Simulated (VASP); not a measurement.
# PrGa2Sb3: single point with PBE

The system is PrGa2Sb3.

```
Pr Ga Sb
1.0
     4.53924    0.00000    0.00000
     0.00000    4.53924    0.00000
     0.00000    0.00000    7.68455
Pr Ga Sb
1 2 3
Direct
  0.00000 0.00000 0.00000
  0.00000 0.50000 0.68476
  0.50000 0.00000 0.31524
  0.50000 0.50000 0.00000
  0.00000 0.50000 0.32413
  0.50000 0.00000 0.67587
```

The cell was generated, and may not be a known phase.

```yaml
Program: VASP 6.6.1
Task: single point
Functional: PBE
Potentials_or_basis: VASP PAW PBE potentials, release 64 (Pr_3, Ga_d, Sb), 4f in core
Cutoff: 500 eV
k_mesh: 4 × 4 × 2
Occupations: gaussian, width 0.1 eV
Spin: no spin polarisation
Dipole_correction: no
Further_INCAR_settings: ALGO = Normal; EDIFF = 1e-06; NBANDS = 35
```

```json
{
 "Pressure": "0.0 GPa",
 "Largest force": "0.008 eV/Å",
 "Band gap on the k mesh": "zero (bands 26 and 27 overlap by 2.57 eV)"
}
```

Forces on the atoms (eV/Å):
```
Pr   0.000  0.000  0.000
Ga   0.000  0.000 -0.008
Ga   0.000  0.000  0.008
Sb   0.000  0.000  0.000
Sb   0.000  0.000 -0.007
Sb   0.000  0.000  0.007
```

Stress tensor (GPa, compression positive):
```
-0.02  0.00  0.00
 0.00 -0.02  0.00
 0.00  0.00  0.12
```

Levels at points of the mesh, in eV from the Fermi level:
| k point | band 24 | band 25 | band 26 | band 27 | band 28 | band 29 |
| --- | --- | --- | --- | --- | --- | --- |
| (0.00, 0.00, 0.00) | -1.72 | -1.72 | -0.71 | -0.13 | -0.13 | 1.36 |
| (0.50, 0.00, 0.00) | -0.97 | -0.63 | 0.00 | 0.02 | 0.36 | 0.93 |
| (0.50, 0.50, 0.00) | -3.27 | -2.33 | 1.40 | 1.40 | 1.93 | 1.93 |
| (0.00, 0.00, 0.50) | -2.08 | 0.16 | 0.51 | 0.81 | 0.81 | 1.37 |
| (0.50, 0.00, 0.50) | -1.28 | -0.50 | -0.31 | 0.22 | 0.91 | 1.02 |
| (0.50, 0.50, 0.50) | -2.34 | -1.62 | -1.16 | -1.16 | 0.06 | 2.52 |

It took 82 s on 1 thread of Intel(R) Xeon(R) Platinum 8259CL CPU @ 2.50GHz (Skylake/Cascade Lake), with other jobs on the host, peak memory 0.28 GiB.

Caveat: the k points lie up to 0.41 Å⁻¹ apart, too coarse for converged energies and pressures of a metal; spin-orbit coupling is left out, which moves the levels of the heavy elements; the 4f electrons are frozen in the core, so they carry no moment and show no levels. Spin polarisation is off, so any magnetic state and its effect on volume and gap are missing.
